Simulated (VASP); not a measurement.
TaNb2N3: single point with PBE

The system is TaNb2N3.

```xyz
6
Lattice="5.1478 0.0000 0.0000 -2.5739 4.4582 0.0000 0.0000 0.0000 3.2291" Properties=species:S:1:pos:R:3 pbc="T T T"
Ta    0.0000    0.0000    0.0000
Nb    0.0000    2.9721    0.0000
Nb    2.5739    1.4861    0.0000
N     2.5739    0.0000    1.6146
N     1.2870    2.2291    1.6146
N    -1.2870    2.2291    1.6146
```

The cell was generated, and may not be a known phase.

```yaml
Program: VASP 6.6.1
Task: single point
Functional: PBE
Potentials_or_basis: VASP PAW PBE potentials, release 64 (Ta_pv, Nb_sv, N)
Cutoff: 520 eV
k_mesh: 6 × 6 × 6
Occupations: gaussian, width 0.1 eV
Spin: no spin polarisation
```

```
Pressure               : -7.0 GPa
Band gap on the k mesh : zero (bands 26 and 27 overlap by 0.65 eV)
```

Stress tensor (GPa, compression positive):
```
 11.72   0.00   0.00
  0.00  11.72   0.00
  0.00   0.00 -44.30
```

Levels at points of the mesh, in eV from the Fermi level:
```tsv
k point	band 23	band 24	band 25	band 26	band 27	band 28	band 29	band 30
(0.00, 0.00, 0.00)	-1.37	-1.37	-0.65	-0.53	-0.53	0.27	0.27	0.94
(0.50, 0.00, 0.00)	-1.99	-1.51	-1.31	-0.79	1.40	1.45	1.60	1.64
(0.00, 0.00, 0.50)	-1.12	-1.12	-0.45	-0.26	-0.01	-0.01	2.14	2.14
(0.50, 0.00, 0.50)	-3.11	-1.43	-0.79	-0.09	0.31	0.35	1.04	1.69
```

It took 67 s on 1 thread of Intel(R) Xeon(R) 6975P-C (Granite Rapids) (shared host), peak memory 0.23 GiB.

Caveat: the stress differs along the axes, from -44 to 12 GPa; spin-orbit coupling is left out, which moves the levels of the heavy elements.
